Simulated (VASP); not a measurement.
# Ni (Fm-3m) in VASP: single point with PBE

Aim: the single point of Ni with PBE.

All numbers are computed with VASP 6.6.1; they aren't measurements. Logs are shortened: lines on timing, memory, paths and dates and some standing lists are left out, and cuts for length are marked.

**1. The cell of the first run**

It takes space group Fm-3m (No. 225, cubic). The conventional cell has a = 3.582 Å, b = 3.582 Å, c = 3.582 Å, α = 90.00°, β = 90.00°, γ = 90.00°. Ni (site symmetry m-3m) has 12 Ni at 2.53 Å within 3.3 Å.

**2. Single point, PBE**

File INCAR:

```
PREC = Accurate
ENCUT = 520
EDIFF = 1E-6
ISMEAR = -1
SIGMA = 0.06122561905347299
LREAL = F
LASPH = T
NELM = 60
ALGO = Normal
ISIF = 2
LWAVE = F
LCHARG = F
GGA = PE
NBANDS = 11
```

File KPOINTS:

```
Automatic mesh
0
Gamma
  53 53 53
```

File POSCAR:

```
Ni
1.0
    0.0000000000      1.7909404896      1.7909404896
    1.7909404896      0.0000000000      1.7909404896
    1.7909404896      1.7909404896      0.0000000000
Ni
1
Direct
    0.0000000000      0.0000000000      0.0000000000
```

Potentials or basis: VASP PAW PBE potentials, release 64 (Ni).

Launch:

```bash
> cat potpaw_PBE.64/Ni/POTCAR > POTCAR
> mpirun -np 1 vasp_std > vasp.out
```

OUTCAR:

```text
PREC = Accurate
   ENCUT = 520
   EDIFF = 1E-6
   ISMEAR = -1
   LREAL = F
   LASPH = T
   NELM = 60
   ISIF = 2
   GGA = PE

 ion  position               nearest neighbor table
   1  0.000  0.000  0.000-

  LATTYP: Found a face centered cubic cell.
 ALAT       =     3.5818809792

  Lattice vectors:

 A1 = (   0.0000000000,   1.7909404896,   1.7909404896)
 A2 = (   1.7909404896,   0.0000000000,   1.7909404896)
 A3 = (   1.7909404896,   1.7909404896,   0.0000000000)

Analysis of symmetry for initial positions (statically):
=====================================================================
 Subroutine PRICEL returns:
 Original cell was already a primitive cell.

 Routine SETGRP: Setting up the symmetry group for a
 face centered cubic supercell.

 Subroutine GETGRP returns: Found 48 space group operations
 (whereof 48 operations were pure point group operations)
 out of a pool of 48 trial point group operations.

The static configuration has the point symmetry O_h .

Analysis of symmetry for dynamics (positions and initial velocities):
=====================================================================
 Subroutine PRICEL returns:
 Original cell was already a primitive cell.

 Routine SETGRP: Setting up the symmetry group for a
 face centered cubic supercell.

 Subroutine GETGRP returns: Found 48 space group operations
 (whereof 48 operations were pure point group operations)
 out of a pool of 48 trial point group operations.

The dynamic configuration has the point symmetry O_h .

 Subroutine INISYM returns: Found 48 space group operations
 (whereof 48 operations are pure point group operations),
 and found     1 'primitive' translations

----------------------------------------------------------------------------------------

                                     Primitive cell

  volume of cell :      11.4888

  direct lattice vectors                    reciprocal lattice vectors
     0.000000000  1.790940490  1.790940490    -0.279182923  0.279182923  0.279182923
     1.790940490  0.000000000  1.790940490     0.279182923 -0.279182923  0.279182923
     1.790940490  1.790940490  0.000000000     0.279182923  0.279182923 -0.279182923

  length of vectors
     2.532772330  2.532772330  2.532772330     0.483559006  0.483559006  0.483559006

  position of ions in fractional coordinates (direct lattice)
     0.000000000  0.000000000  0.000000000

  ion indices of the primitive-cell ions
   primitive index   ion index
                 1           1

----------------------------------------------------------------------------------------

 KPOINTS: Automatic mesh

Automatic generation of k-mesh.
 Grid dimensions read from file:
 generate k-points for:   53   53   53

 Generating k-lattice:

  Cartesian coordinates                     Fractional coordinates (reciprocal lattice)
    -0.005267602  0.005267602  0.005267602     0.018867925  0.000000000  0.000000000
     0.005267602 -0.005267602  0.005267602     0.000000000  0.018867925  0.000000000
     0.005267602  0.005267602 -0.005267602     0.000000000  0.000000000  0.018867925

  Length of vectors
     0.009123755  0.009123755  0.009123755

  Shift w.r.t. Gamma in fractional coordinates (k-lattice)
     0.000000000  0.000000000  0.000000000

 Subroutine IBZKPT returns following result:
 ===========================================

 Found   3654 irreducible k-points:

 Following reciprocal coordinates:
            Coordinates               Weight
  0.000000  0.000000  0.000000      1.000000
  0.018868  0.000000  0.000000      8.000000
  0.037736  0.000000  0.000000      8.000000
  0.056604  0.000000  0.000000      8.000000
  0.075472  0.000000  0.000000      8.000000
  0.094340  0.000000  0.000000      8.000000
[... 16 lines left out ...]
  0.415094  0.000000  0.000000      8.000000
  0.433962  0.000000  0.000000      8.000000
 [... further k-points ...]
   k-points           NKPTS =   3654   k-points in BZ     NKDIM =   3654   number of bands    NBANDS=     11
   number of dos      NEDOS =    301   number of ions     NIONS =      1
   total plane-waves  NPLWV =   8000
   dimension x,y,z NGX =    20 NGY =   20 NGZ =   20
   dimension x,y,z NGXF=    40 NGYF=   40 NGZF=   40
   ions per type =               1
   NGX,Y,Z   is equivalent  to a cutoff of  13.13, 13.13, 13.13 a.u.
   NGXF,Y,Z  is equivalent  to a cutoff of  26.26, 26.26, 26.26 a.u.
 SYSTEM =  unknown system
   PREC   = accura    normal or accurate (medium, high low for compatibility)
   ISTART =      0    job   : 0-new  1-cont  2-samecut
   ICHARG =      2    charge: 1-file 2-atom 10-const
   ISPIN  =      1    spin polarized calculation?
   LNONCOLLINEAR =      F non collinear calculations
   LSORBIT =      F    spin-orbit coupling
   LASPH  =      T    aspherical Exc in radial PAW
   ENCUT  =  520.0 eV  38.22 Ry    6.18 a.u.   4.71  4.71  4.71*2*pi/ulx,y,z
   NELM   =     60;   NELMIN=  2; NELMDL= -5     # of ELM steps
   EDIFF  = 0.1E-05   stopping-criterion for ELM
   LREAL  =      F    real-space projection
   EDIFFG = 0.1E-04   stopping-criterion for IOM
   NSW    =      0    number of steps for IOM
   IBRION =     -1    ionic relax: 0-MD 1-quasi-New 2-CG
   NFREE  =      0    steps in history (QN), initial steepest desc. (CG)
   ISIF   =      2    stress and relaxation
   ISYM   =      2    0-nonsym 1-usesym 2-fastsym
   POTIM  = 0.5000    time-step for ionic-motion
   TEBEG  =    0.0;   TEEND  =   0.0 temperature during run
   PSTRESS=    0.0 pullay stress
   NELECT =      10.0000    total number of electrons
   NUPDOWN=      -1.0000    fix difference up-down
   EMIN   =  10.00;   EMAX   =-10.00  energy-range for DOS
   EFERMI =   0.00;   METHOD = LEGACY
   ISMEAR =    -1;   SIGMA  =   0.06  broadening in eV -4-tet -1-fermi 0-gaus
   EFERMI_NEDOS =   21; number of points for ismear=-14 and -15
   IALGO  =     38    algorithm
   IMIX   =      4    mixing-type and parameters
     AMIX     =   0.40;   BMIX     =  1.00
     AMIX_MAG =   1.60;   BMIX_MAG =  1.00
  volume/ion in A,a.u.               =      11.49        77.53
  Fermi-wavevector in a.u.,A,eV,Ry     =   1.563089  2.953810 33.242392  2.443247
  Thomas-Fermi vector in A             =   2.665912
   LORBIT       =      0    0 simple, 1 ext, 2 COOP (PROOUT), +10 PAW based schemes
   GGA     = PE    functional components
   LHFCALC =     F    Hartree Fock is set to
   AEXX    =    0.0000 exact exchange contribution
   IVDW    =     0    specifies the selected vdW correction
   LEPSILON=     F    determine dielectric tensor
   LRPA    =     F    only Hartree local field effects (RPA)
 non-spin polarized calculation
  energy-cutoff  :      520.00
  volume of cell :       11.49
 maximum number of plane-waves:       331
   NGX =  9   NGY =  9   NGZ =  9

 number of electron      10.0000000 magnetization

 number of electron       9.9999994 magnetization

 Free energy of the ion-electron system (eV)
  ---------------------------------------------------
  ext. energy  EPLUGINS =         0.00000000
  ---------------------------------------------------
  free energy    TOTEN  =        -5.41343181 eV

  energy without entropy =       -5.37057604  energy(sigma->0) =       -5.39200392

 E-fermi :   8.4369     XC(G=0): -12.9352

 val. band max:        8.4366942514   @ k =  -0.1887   0.1698   0.0000
 cond. band min:       8.4369243122   @ k =   0.4528   0.4340   0.0189
 fundamental gap:      0.0002300608
 Fermi energy:         8.4368965539

 k-point     1 :       0.0000    0.0000    0.0000
  band No.  band energies     occupation
      1      -0.0289      2.00000
      2       6.7289      2.00000
      3       6.7289      2.00000
      4       6.7289      2.00000
      5       7.7382      1.99998
      6       7.7382      1.99998
      7      31.7996      0.00000
      8      35.3184      0.00000
      9      35.3184      0.00000
     10      35.3184      0.00000
     11      38.1588      0.00000

 k-point     2 :       0.0189    0.0000    0.0000
  band No.  band energies     occupation
      1      -0.0155      2.00000
      2       6.7253      2.00000
      3       6.7319      2.00000
      4       6.7319      2.00000
      5       7.7369      1.99998
      6       7.7369      1.99998
      7      31.7641      0.00000
      8      35.0391      0.00000
      9      35.2791      0.00000
     10      35.2791      0.00000
     11      38.2149      0.00000

 k-point     3 :       0.0377    0.0000    0.0000
  band No.  band energies     occupation
      1       0.0248      2.00000
      2       6.7147      2.00000
      3       6.7409      2.00000
      4       6.7409      2.00000
      5       7.7330      1.99998
      6       7.7330      1.99998
      7      31.6405      0.00000
      8      34.4307      0.00000
      9      35.1702      0.00000
     10      35.1702      0.00000
     11      38.3735      0.00000

 k-point     4 :       0.0566    0.0000    0.0000
  band No.  band energies     occupation
      1       0.0917      2.00000
      2       6.6973      2.00000
      3       6.7554      2.00000
      4       6.7554      2.00000
      5       7.7269      1.99998
      6       7.7269      1.99998
      7      31.3747      0.00000
      8      33.7928      0.00000
      9      35.0115      0.00000
     10      35.0115      0.00000
     11      38.6120      0.00000
[... 239 lines left out ...]
 k-point    22 :       0.3962    0.0000    0.0000
  band No.  band energies     occupation
      1       4.0238      2.00000
      2       6.7473      2.00000
      3       6.7473      2.00000
      4       7.2634      2.00000
      5       8.2767      1.86381
      6       8.2767      1.86380
      7      16.3138      0.00000
      8      30.6462      0.00000
      9      32.5178      0.00000
     10      32.5178      0.00000
     11      35.9538      0.00000

 k-point    23 :       0.4151    0.0000    0.0000
  band No.  band energies     occupation
      1       4.1337      2.00000
      2       6.7285      2.00000
      3       6.7285      2.00000
      4       7.5375      2.00000
      5       8.3213      1.73696
      6       8.3213      1.73696
      7      15.6828      0.00000
      8      30.5421      0.00000
      9      32.4801      0.00000
     10      32.4801      0.00000
     11      35.7420      0.00000

 k-point    24 :       0.4340    0.0000    0.0000
  band No.  band energies     occupation
      1       4.2127      2.00000
      2       6.7129      2.00000
      3       6.7129      2.00000
      4       7.8170      1.99992
      5       8.3584      1.56581
      6       8.3584      1.56581
      7      15.1262      0.00000
      8      30.4571      0.00000
      9      32.4511      0.00000
     10      32.4511      0.00000
     11      35.5701      0.00000

 [... further k-points ...]
[... 5 lines left out ...]
  --------------------------------------------------------------------------------------
  -------------------------------------------------------------------------------------
  Total       -0.7207642     -0.7207642     -0.7207642      0.0000000     -0.0000000     -0.0000000
  in kB     -100.5148715   -100.5148715   -100.5148715      0.0000000     -0.0000000     -0.0000000
  external PRESSURE =    -100.5148715 kB  Pullay stress =       0.0000000 kB

 VOLUME and BASIS-vectors are now :
 -----------------------------------------------------------------------------
  energy-cutoff  :      520.00
  volume of cell :       11.49
      direct lattice vectors                 reciprocal lattice vectors
     0.000000000  1.790940490  1.790940490    -0.279182923  0.279182923  0.279182923
     1.790940490  0.000000000  1.790940490     0.279182923 -0.279182923  0.279182923
     1.790940490  1.790940490  0.000000000     0.279182923  0.279182923 -0.279182923

 POSITION                                       TOTAL-FORCE (eV/Angst)
 -----------------------------------------------------------------------------------
      0.00000      0.00000      0.00000        -0.000000     -0.000000      0.000000
 -----------------------------------------------------------------------------------
    total drift:                                0.000000      0.000000      0.000000

  FREE ENERGIE OF THE ION-ELECTRON SYSTEM (eV)
  ---------------------------------------------------
  free  energy   TOTEN  =        -5.4134318065 eV

  energy  without entropy=       -5.3705760373  energy(sigma->0) =       -5.39200392
```

Wall time 5.7 min (1 thread of Intel Xeon Platinum 8259CL at 2.50GHz (Skylake/Cascade Lake), shared host); peak memory 0.56 GiB.

Results:

* Free energy: -5.4134 eV
* Pressure: -10.1 GPa
* Band gap on the k mesh: zero (bands 5 and 6 overlap by 0.89 eV)

Levels at points of the mesh, in eV from the Fermi level:
| k point | band 3 | band 4 | band 5 | band 6 | band 7 | band 8 |
| --- | --- | --- | --- | --- | --- | --- |
| (0.00, 0.00, 0.00) | -1.71 | -1.71 | -0.70 | -0.70 | 23.36 | 26.88 |

Caveat: the cell stands under tension; the run has no spin polarisation. Spin polarisation is off, so any magnetic state and its effect on volume and gap are missing.
